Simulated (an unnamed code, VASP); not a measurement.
VCrC2: VASP beside the unnamed code

File INCAR:

```
SYSTEM = VCrC2
ALGO     = Normal         ! electronic algorithm
EDIFF    = 1E-6           ! SCF threshold, eV
ENCUT    = 520            ! plane-wave cutoff, eV
GGA      = PE             ! functional
ISIF     = 2              ! what is computed and relaxed
ISMEAR   = -1             ! smearing method
ISPIN    = 2              ! spin polarisation
LASPH    = .True.         ! aspherical terms in the spheres
LCHARG   = .False.        ! write CHGCAR
LMAXMIX  = 4              ! l up to which the mixer works
LORBIT   = 11             ! projections on sites
LREAL    = .False.        ! projectors in reciprocal space
LWAVE    = .False.        ! write WAVECAR
MAGMOM   = 3 2 0 0        ! initial moments
NBANDS   = 28             ! bands
NELM     = 150            ! most SCF steps
NUPDOWN  = 5.0            ! fixed moment
PREC     = Accurate       ! precision mode
SIGMA    = 0.05           ! smearing width, eV
```

File KPOINTS:

```
k-points
0
Gamma
  9 9 9
  0 0 0
```

POSCAR

```
VCrC2
1.0
    1.4606320425      0.8432963029      4.7393853233
   -1.4606320425      0.8432963029      4.7393853233
    0.0000000000     -1.6865926058      4.7393853233
Cr V C
1 1 2
Direct
    0.5000000000      0.5000000000      0.5000000000
    0.0000000000      0.0000000000      0.0000000000
    0.2487590000      0.2487590000      0.2487590000
    0.7512410000      0.7512410000      0.7512410000
```

The input input.yaml:

```yaml
crystal:
  lattice:
    - [1.4606320425, 0.8432963029, 4.7393853233]
    - [-1.4606320425, 0.8432963029, 4.7393853233]
    - [0.0, -1.6865926058, 4.7393853233]
  atoms:
    - { symbol: Cr, position: [0.5, 0.5, 0.5], spin: 3.0 }
    - { symbol: V, position: [0.0, 0.0, 0.0], spin: 2.0 }
    - { symbol: C, position: [0.248759, 0.248759, 0.248759] }
    - { symbol: C, position: [0.751241, 0.751241, 0.751241] }
hamiltonian:
  xc: pbe
  pseudopotentials: { kind: paw }
magnetization:
  spin_polarized: true
  initial_magnetization: 5.0
  spin_locking: { lock_magnetization: hard }
kpoints:
  mp_grid: { grid: [9, 9, 9] }
scf:
  occupations: { method: fermi_dirac, width: 0.05 }
  lower_state_search: "off"
output:
  forces: true
  stress: true
  eigenvalues: true
  write_density: true
  write_potential: true
  elf: true
  volumetric_format: npy
```

Alike in both runs: task single point; functional PBE; k mesh 9 × 9 × 9; occupations fermi-dirac, width 0.05 eV; collinear spin; fixed moment 5 μB.

|  | VASP | unnamed code |
| --- | --- | --- |
| version | VASP 6.6.1 | unnamed code |
| potentials or method | VASP PAW PBE potentials, release 64 (Cr_pv, V_sv, C) | unnamed-code PAW |
| plane-wave cutoff (eV) | 520 | 420 |
| valence electrons in the cell | 33 | 35 |

The unnamed code gave:

| Quantity | Value |
| --- | --- |
| rms of the force components (eV/Å) | 0.049 |
| net moment per atom (μB) | 1.25 |
| size of the moment on the site where the two differ most (μB) | 2.24 |

Question: What did VASP give for the same quantities?

Answer: rms of the force components (eV/Å): 0.050; net moment per atom (μB): 1.25; size of the moment on the site where the two differ most (μB): 2.65.

Site moments also hang on the region over which each program counts them. Atom by atom the forces differ by 0.001 eV/Å (rms over components). VASP's potentials hold 33 valence electrons a cell and the unnamed code's 35, so a difference there can come from the potentials and not from the codes.

Run times:

|  | VASP | unnamed code |
| --- | --- | --- |
| wall time | not given | 2.2 s |
| run on | 1 core | 2 threads |
| processor | Intel Xeon Platinum 8259CL (Skylake/Cascade Lake) | AMD EPYC 9R45 (Zen 5) |
| launch command | `mpirun -np 1 vasp_std > vasp.out` | `dft run input.yaml --threads 2 --pin off --max-ram 5632MiB --backend cpu --events-out ev --progress --plain --runs-dir out` |

Each run was timed once on a shared host, so it is rough. A run may also have computed things that aren't shown. The unnamed code was a development build. These times show the scale of the cost.
